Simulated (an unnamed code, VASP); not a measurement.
# Two plane-wave programs on ScSi4O

```
Sc Si O
1.0
     4.21253    0.00000    0.00000
     0.00000    4.21253    0.00000
     0.00000    0.00000    4.21253
Sc Si O
1 4 1
Direct
  0.00000 0.00000 0.00000
  0.14800 0.14800 0.14800
  0.14800 0.85200 0.85200
  0.85200 0.85200 0.14800
  0.85200 0.14800 0.85200
  0.50000 0.50000 0.50000
```

Change from the starting cell: species swapped into the H4BrN type (P-43m, No. 215).

Alike in both runs: task relaxation of cell and atoms; functional PBE; k mesh 4 × 4 × 4; occupations gaussian, width 0.1 eV; no spin polarisation.

|  | VASP | unnamed code |
| --- | --- | --- |
| version | VASP 6.6.1 | unnamed code |
| potentials or method | VASP PAW PBE potentials, release 64 (Sc_sv, Si, O), cutoff 600 eV | scalar-relativistic, plane waves, PAW |
| valence electrons in the cell | 33 | 33 |

The unnamed code gave:

| Item | Value |
| --- | --- |
| gap on the k mesh at the Fermi level, each at its own relaxed structure (eV) | none |
| relaxed volume (Å³/atom) | 21.32 |
| relaxed length of the cell vector where the two differ most in proportion (Å) | 5.039 |

Task: Which values does VASP return?

Result: gap on the k mesh at the Fermi level, each at its own relaxed structure (eV): none; relaxed volume (Å³/atom): 21.12; relaxed length of the cell vector where the two differ most in proportion (Å): 5.023.

A gap of «none» marks a metal or a gap that the smearing closes.

The k mesh is coarse, so the values compare programs but aren't converged. Noted on VASP's run: the volume moved by over 15 %.

Time and hardware:

|  | VASP | unnamed code |
| --- | --- | --- |
| wall time | not given | 85 s |
| run on | 1 core | 1 thread |
| processor | Intel Xeon 8259CL | Intel Xeon at 2.5 GHz (Skylake/Cascade Lake) |
| launch command | `mpirun -np 1 vasp_std > vasp.out` | `dft run input.yaml --threads 1 --pin off --max-ram 2560MiB --backend cpu --events-out ev --progress --plain --runs-dir out` |

Each time is that of a single run on a shared host, so it is rough. The unnamed code's time covers its whole relaxation, of 13 steps. The unnamed code was a development build.
